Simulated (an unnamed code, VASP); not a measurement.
**One calculation of GaP, two programs**

```
Ga P
1.0
     4.10539    0.00000    0.00000
     0.00000    4.10539    0.00000
     0.00000    0.00000    4.73582
Ga P
2 2
Direct
  0.50000 0.50000 0.00000
  0.00000 0.00000 0.00000
  0.50000 0.00000 0.29583
  0.00000 0.50000 0.70417
```

Alike in both runs: functional PBE; k mesh 10 × 10 × 10; occupations gaussian, width 0.1 eV; no spin polarisation.

The unnamed code relaxed the structure, and its values are those at the end. VASP's run is a single point on that final structure, the one shown.

```csv
,VASP,unnamed code
version,VASP 6.6.1,unnamed code
potentials or method,"VASP PAW PBE potentials, release 64 (Ga_d, P), cutoff 520 eV","scalar-relativistic, plane waves, PAW"
valence electrons in the cell,36,36
```

```tsv
	VASP	unnamed code	unnamed code less VASP
gap on the k mesh at the Fermi level (eV)	none	none	-
pressure (GPa)	0.0	0.0	0.00
```

A gap of «none» marks a metal or a gap that the smearing closes. With one functional, cell and mesh, what is left measures potentials, basis and numerics.

Run times:

- unnamed code: 45 s of wall time on 1 thread of an Intel Xeon 6975P-C (Granite Rapids), started by `dft run input.yaml --threads 1 --pin off --max-ram 2560MiB --backend cpu --events-out ev --progress --plain --runs-dir out`.

Each time is that of a single run on a shared host, so it is rough. The unnamed code's time covers its whole relaxation, of 6 steps. The unnamed code was a development build.
